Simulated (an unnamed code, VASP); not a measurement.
# C: VASP beside the unnamed code

The input INCAR:

```
ALGO = Normal
EDIFF = 1E-7
EDIFFG = -0.002
ENCUT = 600
GGA_COMPAT = F
IBRION = 2
ISIF = 3
ISMEAR = 0
LASPH = T
LCHARG = F
LREAL = F
LWAVE = F
NELM = 120
NELMIN = 4
NSW = 100
PREC = Accurate
SIGMA = 0.02
```

The input KPOINTS:

```
k-points
0
Gamma
  12 12 12
```

POSCAR

```
C
1.0
    0.0000000000      1.7657957120      1.7657957120
    1.7657957120      0.0000000000      1.7657957120
    1.7657957120      1.7657957120      0.0000000000
C
2
Direct
    0.0000000000      0.0000000000      0.0000000000
    0.2500000000      0.2500000000      0.2500000000
```

Input for the unnamed code:

```yaml
crystal:
  lattice:
    - [0.0, 1.765795712, 1.765795712]
    - [1.765795712, 0.0, 1.765795712]
    - [1.765795712, 1.765795712, 0.0]
  atoms:
    - { symbol: C, position: [0.0, 0.0, 0.0] }
    - { symbol: C, position: [0.25, 0.25, 0.25] }
basis:
  ecutwfc: 420
kpoints:
  mp_grid: { grid: [12, 12, 12] }
hamiltonian:
  xc: lda
  pseudopotentials: { kind: paw, paw: { folder: soft_1 } }
scf:
  occupations: { method: gaussian, width: 0.02 }
output:
  forces: true
  stress: true
  eigenvalues: true
  write_density: true
  write_potential: true
  elf: true
  volumetric_format: npy
relax:
  adjacent_minimum: "off"
  f_tol: 0.002
  max_steps: 80
  cell: { stress_tol: 0.02 }
```

Alike in both runs: task relaxation of cell and atoms; functional LDA; k mesh 12 × 12 × 12; occupations gaussian, width 0.02 eV; no spin polarisation.

```csv
,VASP,unnamed code
version,VASP 6.6.1,unnamed code
potentials or method,"VASP PAW LDA potentials, release 64 (C), cutoff 600 eV","scalar-relativistic, plane waves, PAW"
valence electrons in the cell,8,8
```

|  | VASP | unnamed code | unnamed code less VASP |
| --- | --- | --- | --- |
| gap on the k mesh at the Fermi level, each at its own relaxed structure (eV) | 4.19 | 4.20 | +0.009 |
| relaxed volume (Å³/atom) | 5.52 | 5.51 | -0.011 |
| relaxed cell length with the largest relative difference (Å) | 2.499 | 2.497 | -0.0017 |

LDA's correlation is that of Perdew and Zunger in VASP and of Perdew and Wang (1992) in the unnamed code.

Cost of the runs:

- unnamed code: 0.68 s of wall time on 4 threads of an Intel Xeon 6975P-C (Granite Rapids), started by `dft run input.yaml --threads 4 --pin off --max-ram 12288MiB --backend cpu --events-out ev --progress --plain --runs-dir out`.

Each time is that of a single run on a host shared with other jobs, which can slow it. The unnamed code's time covers its whole relaxation, of 4 steps. The unnamed code was a development build. These times show the scale of the cost.
